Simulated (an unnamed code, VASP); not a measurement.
Two plane-wave programs on TeBr6

```xyz
7
Lattice="8.2893 0.0000 0.0000 0.0000 8.2893 0.0000 0.0000 0.0000 8.2893" Properties=species:S:1:pos:R:3 pbc="T T T"
Te    0.0000    0.0000    0.0000
Br    4.1446    4.1446    1.1533
Br    4.1446    4.1446    7.1360
Br    1.1533    4.1446    4.1446
Br    7.1360    4.1446    4.1446
Br    4.1446    1.1533    4.1446
Br    4.1446    7.1360    4.1446
```

Alike in both runs: functional PBE; k mesh 6 × 6 × 6; occupations gaussian, width 0.1 eV; no spin polarisation.

The unnamed code relaxed the structure, and its values are those at the end. VASP's run is a single point on that final structure, the one shown.

|  | VASP | unnamed code |
| --- | --- | --- |
| version | VASP 6.6.1 | unnamed code |
| potentials or method | VASP PAW PBE potentials, release 64 (Te, Br) | scalar-relativistic, plane waves, PAW |
| plane-wave cutoff (eV) | 520 | 420 |
| valence electrons in the cell | 48 | 58 |

```tsv
	VASP	unnamed code	unnamed code less VASP
gap on the k mesh at the Fermi level (eV)	none	none	-
pressure (GPa)	0.0	0.0	-0.01
rms of the force components (eV/Å)	0.004	0.002	-0.0024
```

A gap of «none» marks a metal or a gap that the smearing closes. VASP's potentials hold 48 valence electrons a cell and the unnamed code's 58, so a difference there can come from the potentials and not from the codes.

Spin-orbit coupling is off throughout.

Time and hardware:

- unnamed code: 58 s of wall time on 1 thread of an Arm Neoverse V2, started by `dft run input.yaml --threads 1 --pin off --max-ram 2560MiB --backend cpu --events-out ev --progress --plain --runs-dir out`.

Each run was timed once on a shared host, so it is rough. The unnamed code's time covers its whole relaxation, of 2 steps. The unnamed code was a development build. These times show the scale of the cost.
